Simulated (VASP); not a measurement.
Wanted: the native input for a VASP 6.6.1 run.

```
Task                   : single point
Functional             : LDA
Potentials or basis    : VASP PAW LDA potentials, release 64 (Ta_pv, C)
Cutoff                 : 600 eV
k mesh                 : 10 × 10 × 10
Occupations            : fermi-dirac, width 0.05 eV
Spin                   : no spin polarisation
Dipole correction      : no
Further INCAR settings : ALGO = Normal; EDIFF = 1e-06; NBANDS = 14
```

The structure of TaC lies in POSCAR:

```
TaC
1.0
    0.0000000000      2.2522533547      2.2522533547
    2.2522533547      0.0000000000      2.2522533547
    2.2522533547      2.2522533547      0.0000000000
Ta C
1 1
Direct
    0.0000000000      0.0000000000      0.0000000000
    0.5000000000      0.5000000000      0.5000000000
```

The input as run:

INCAR

```
PREC = Accurate
ENCUT = 600
EDIFF = 1E-6
ISMEAR = -1
SIGMA = 0.05
LREAL = False
LASPH = True
NELM = 120
ALGO = Normal
ISIF = 2
LWAVE = False
LCHARG = True
LELF = True
LVHAR = True
NBANDS = 14
GGA_COMPAT = False
```

KPOINTS

```
regular mesh
0
Gamma
  10 10 10
```

Potentials or basis: VASP PAW LDA potentials, release 64 (Ta_pv, C).

Run with:

```console
$ cat potpaw_LDA.64/Ta_pv/POTCAR potpaw_LDA.64/C/POTCAR > POTCAR
$ mpirun -np 1 vasp_std > vasp.out
```

Results of the run:

The pressure is -18.0 GPa. The band gap on the k mesh is zero (an odd number of electrons rules out a gap without spin polarisation).

Caveat: the cell stands under tension; spin-orbit coupling is left out, which moves the levels of the heavy elements.

Run time: 11 s on 1 thread of Intel(R) Xeon(R) Platinum 8488C (Sapphire Rapids) (shared host), peak memory 0.16 GiB.
